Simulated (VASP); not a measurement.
A run of VASP 6.6.1 is set up as follows.

The input INCAR:

```
PREC = Accurate ; ENCUT = 520
EDIFF = 1E-6 ; ISMEAR = 0
SIGMA = 0.02 ; LREAL = F
LASPH = T ; NELM = 100
ALGO = Normal ; ISIF = 2
LWAVE = F ; LCHARG = F
GGA = PE ; IBRION = 2
NSW = 60 ; EDIFFG = -0.008
KPAR = 2
```

File KPOINTS:

```
Automatic mesh
0
Gamma
  12 12 2
```

Contents of POSCAR:

```
Te2Mo
1.0
    3.5566632826      0.0000000000      0.0000000000
   -1.7783316413      3.0801607555      0.0000000000
    0.0000000000      0.0000000000     14.4117150621
Te Mo
4 2
Direct
    0.3333333333      0.6666666667      0.6272260788
    0.6666666667      0.3333333333      0.1272260788
    0.6666666667      0.3333333333      0.3727739212
    0.3333333333      0.6666666667      0.8727739212
    0.3333333333      0.6666666667      0.2500000000
    0.6666666667      0.3333333333      0.7500000000
```

Potentials or basis: VASP PAW PBE potentials, release 64 (Te, Mo_sv).

Command:

```console
$ cat potpaw_PBE.64/Te/POTCAR potpaw_PBE.64/Mo_sv/POTCAR > POTCAR
$ mpirun -np 2 vasp_std > vasp.out
```

**Question.** What does it give for the band gap on the k mesh?

**Answer.** 0.88 eV (least direct gap 1.00 eV).

**Question.** Predict the energy gained by relaxing.

**Answer.** 6.4 meV/atom.

The path:
```csv
step,energy change (eV),largest force (eV/Å),pressure (GPa)
1,0.0000,0.5267,2.48
2,-0.0346,0.1600,1.02
3,-0.0382,0.0055,0.35
```

Caveat: the cell differs from its parent crystal (strain along c alone, the other axes held: -6.0 %); spin-orbit coupling is left out, which moves the levels of the heavy elements; this functional lacks dispersion, which binds layers or chains, so the pressure and a relaxed spacing across them are unreliable. A k mesh can miss the band edges.

The PBE relaxation behind this (6 atoms in its input) took 1.8 min of wall time on 2 MPI ranks of AMD EPYC 9R45 (Zen 5). The host was shared, so the time is rough.
